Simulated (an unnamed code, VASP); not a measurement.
**One calculation of Mg2ZnO3, two programs**

The input INCAR:

```
ALGO     = Normal         # electronic algorithm
EDIFF    = 1E-7           # SCF threshold, eV
EDIFFG   = -0.01          # ionic threshold
ENCUT    = 600            # plane-wave cutoff, eV
GGA      = PE             # functional
IBRION   = 2              # ionic algorithm
ISIF     = 3              # what is computed and relaxed
ISMEAR   = 0              # smearing method
LASPH    = True           # aspherical terms in the spheres
LCHARG   = False          # write CHGCAR
LREAL    = False          # projectors in reciprocal space
LWAVE    = False          # write WAVECAR
NELM     = 60             # most SCF steps
NSW      = 100            # ionic steps
PREC     = Accurate       # precision mode
SIGMA    = 0.02           # smearing width, eV
```

File KPOINTS:

```
k-points
0
Gamma
  10 10 10
```

Contents of POSCAR:

```
Mg2ZnO3
1.0
   -1.5146075817      2.1392759636      4.5369893015
    1.5146075817     -2.1392759636      4.5369893015
    1.5146075817      2.1392759636     -4.5369893015
Mg Zn O
2 1 3
Direct
    0.1656001359      0.1656001359      0.0000000000
    0.8343998641      0.8343998641      0.0000000000
    0.5000000000      0.5000000000      0.0000000000
    0.0000000000      0.5000000000      0.5000000000
    0.6710223321      0.1710223321      0.5000000000
    0.3289776679      0.8289776679      0.5000000000
```

Input for the unnamed code:

```yaml
crystal:
  lattice:
    - [-1.5146075817, 2.1392759636, 4.5369893015]
    - [1.5146075817, -2.1392759636, 4.5369893015]
    - [1.5146075817, 2.1392759636, -4.5369893015]
  atoms:
    - { symbol: Mg, position: [0.1656001359, 0.1656001359, 0.0] }
    - { symbol: Mg, position: [0.8343998641, 0.8343998641, 0.0] }
    - { symbol: Zn, position: [0.5, 0.5, 0.0] }
    - { symbol: O, position: [0.0, 0.5, 0.5] }
    - { symbol: O, position: [0.6710223321, 0.1710223321, 0.5] }
    - { symbol: O, position: [0.3289776679, 0.8289776679, 0.5] }
basis:
  ecutwfc: 420
kpoints:
  mp_grid: { grid: [10, 10, 10] }
hamiltonian:
  xc: pbe
scf:
  occupations: { method: gaussian, width: 0.02 }
output:
  forces: true
  stress: true
  eigenvalues: true
relax:
  adjacent_minimum: "off"
  f_tol: 0.01
  max_steps: 80
  cell: { stress_tol: 0.05 }
```

Alike in both runs: task relaxation of cell and atoms; functional PBE; k mesh 10 × 10 × 10; occupations gaussian, width 0.02 eV; no spin polarisation.

|  | VASP | unnamed code |
| --- | --- | --- |
| version | VASP 6.6.1 | unnamed code |
| potentials or method | VASP PAW PBE potentials, release 64 (Mg, Zn, O), cutoff 600 eV | scalar-relativistic, plane waves, PAW |
| valence electrons in the cell | 34 | 50 |

```tsv
	VASP	unnamed code	unnamed code less VASP
gap on the k mesh at the Fermi level, each at its own relaxed structure (eV)	2.69	2.70	+0.010
relaxed volume (Å³/atom)	9.77	9.80	+0.029
relaxed cell length with the largest relative difference (Å)	5.235	5.240	+0.0048
```

VASP's potentials hold 34 valence electrons a cell and the unnamed code's 50, so a difference there can come from the potentials and not from the codes.

Cost of the runs:

|  | unnamed code | VASP |
| --- | --- | --- |
| wall time | 32 s | not given |
| run on | 1 thread | 1 core |
| processor | Intel Xeon 6975P-C (Granite Rapids) | Intel Xeon 6975P-C (Granite Rapids) |
| launch command | `dft run input.yaml --threads 1 --pin off --max-ram 2560MiB --backend cpu --events-out ev --progress --plain --runs-dir out` | `mpirun -np 1 vasp_std > vasp.out` |

Each run was timed once on a shared host, so it is rough. The unnamed code's time covers its whole relaxation, of 4 steps. The unnamed code was a development build.
